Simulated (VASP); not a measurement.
Input of a VASP 6.6.1 run:

The input INCAR:

```
SYSTEM = HfB2
ALGO = Normal
EDIFF = 1E-7
ENCUT = 520
GGA = PE
ISIF = 2
ISMEAR = 0
IVDW = 12
LASPH = .TRUE.
LCHARG = .TRUE.
LELF = .TRUE.
LREAL = .FALSE.
LVHAR = .TRUE.
LWAVE = .FALSE.
NBANDS = 15
NELM = 100
PREC = Accurate
SIGMA = 0.1
```

KPOINTS

```
k-points
0
G
  15 15 12
  0 0 0
```

POSCAR

```
HfB2
1.0
    3.1216932151      0.0000000000      0.0000000000
   -1.5608466076      2.7034656271      0.0000000000
    0.0000000000      0.0000000000      3.4561335506
Hf B
1 2
Direct
    0.0000000000      0.0000000000      0.0000000000
    0.3333333333      0.6666666667      0.5000000000
    0.6666666667      0.3333333333      0.5000000000
```

Potentials or basis: VASP PAW PBE potentials, release 64 (Hf_pv, B).

Command:

```console
$ cat potpaw_PBE.64/Hf_pv/POTCAR potpaw_PBE.64/B/POTCAR > POTCAR
$ mpirun -np 1 vasp_std > vasp.out
```

(1) Estimate the band gap on the k mesh.

(2) Estimate the dispersion energy per atom.

## Answers

(1) zero (bands 8 and 9 overlap by 1.05 eV).

(2) -0.369 eV.

Caveat: spin-orbit coupling is left out, which moves the levels of the heavy elements.

The PBE+D3(BJ) single point behind this (3 atoms in its input) took 34 s (wall time) on one MPI rank of Intel Xeon 6975P-C (Granite Rapids). The host was shared with other jobs, which can slow a run.
